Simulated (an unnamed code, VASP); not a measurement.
## Two plane-wave programs on Au

```
CELL_PARAMETERS angstrom
-1.91318 1.91318 1.24357
1.91318 -1.91318 1.24357
1.91318 1.91318 -1.24357
ATOMIC_POSITIONS crystal
Au 0.00000 0.00000 0.00000
```

Alike in both runs: task single point; functional PBEsol; k mesh 22 × 22 × 22; occupations gaussian, width 0.15 eV; no spin polarisation.

|  | VASP | unnamed code |
| --- | --- | --- |
| version | VASP 6.6.1 | unnamed code |
| potentials or method | VASP PAW PBE potentials, release 64 (Au) | scalar-relativistic, plane waves, PAW |
| plane-wave cutoff (eV) | 520 | 420 |
| valence electrons in the cell | 11 | 19 |

|  | VASP | unnamed code | unnamed code less VASP |
| --- | --- | --- | --- |
| gap on the k mesh at the Fermi level (eV) | none | none | - |
| pressure (GPa) | 6.8 | 7.1 | +0.25 |
| traceless stress, the component that is largest in VASP (GPa) | 34.39 | 34.47 | +0.076 |

VASP's potentials were made for PBE, not for PBEsol. A gap of «none» marks a metal or a gap that the smearing closes. VASP's potentials hold 11 valence electrons a cell and the unnamed code's 19, so a difference there can come from the potentials and not from the codes.

Spin-orbit coupling is off throughout.

Time and hardware:

|  | VASP | unnamed code |
| --- | --- | --- |
| wall time | not given | 22 s |
| run on | 1 core | 1 thread |
| processor | Intel Xeon 8259CL | Intel Xeon at 2.5 GHz (Skylake/Cascade Lake) |
| launch command | `mpirun -np 1 vasp_std > vasp.out` | `dft run input.yaml --threads 1 --pin off --max-ram 2560MiB --backend cpu --events-out ev --progress --plain --runs-dir out` |

Each run was timed once on a shared host, so it is rough. A time includes anything else that the run computed. The unnamed code was a development build. These times show the scale of the cost.
